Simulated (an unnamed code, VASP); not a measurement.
# One calculation of CsLiCr2Te2S3, two programs

```
Cs Li Cr Te S
1.0
     3.45333   -5.10431    0.09927
     3.60881    5.20946    0.08802
    -2.81187   -0.05304    7.47105
Cs Li Cr Te S
1 1 2 2 3
Cartesian
  0.5893 0.2184 -0.0196
  2.4473 0.1006 4.4039
  0.4551 2.1814 4.3796
  0.0923 -2.0841 4.0493
  3.8319 1.1819 2.2422
  5.0482 -1.7369 2.4004
  2.0509 -2.0842 5.3671
  2.2366 2.2588 5.7054
  0.1381 0.1686 3.6793
```

Change from the starting cell: cell x1, atoms moved at random (sigma 0.05 Å) and cell strained at random (1.5 %), then relaxed without symmetry.

Alike in both runs: functional PBE; k mesh 4 × 4 × 4; occupations gaussian, width 0.2 eV; collinear spin.

The unnamed code relaxed the structure, and its values are those at the end. VASP's run is a single point on that final structure, the one shown.

```csv
,VASP,unnamed code
version,VASP 6.6.1,unnamed code
potentials or method,"VASP PAW PBE potentials, release 64 (Cs_sv, Li_sv, Cr_pv, Te, S)","scalar-relativistic, plane waves, PAW"
plane-wave cutoff (eV),520,420
valence electrons in the cell,66,90
```

```tsv
	VASP	unnamed code	unnamed code less VASP
gap on the k mesh at the Fermi level (eV)	none	none	-
rms of the force components (eV/Å)	0.007	0.006	-0.0016
net moment per atom (μB)	0.61	0.61	0.000
size of the moment on the site where the two differ most (μB)	2.53	2.21	-0.319
```

Site moments also hang on the region over which each program counts them. A gap of «none» marks a metal or a gap that the smearing closes. VASP's potentials hold 66 valence electrons a cell and the unnamed code's 90, so a difference there can come from the potentials and not from the codes.

Spin-orbit coupling is off throughout. Noted on VASP's run: the cutoff is under 1.25 times that of the potentials, so the pressure is a little rough.

Cost of the runs:

|  | unnamed code | VASP |
| --- | --- | --- |
| wall time | 208 s | not given |
| run on | 16 threads | 4 cores (one MPI rank each) |
| processor | Intel Xeon Platinum 8488C (Sapphire Rapids) | AMD EPYC 9R45 (Zen 5) |
| launch command | `dft run input.yaml --threads 16 --pin off --max-ram 45056MiB --backend cpu --events-out ev --progress --plain --runs-dir out` | `mpirun -np 4 vasp_std > vasp.out` |

Each time is that of a single run on a shared host, so it is rough. The unnamed code's time covers its whole relaxation, of 18 steps. The unnamed code was a development build.
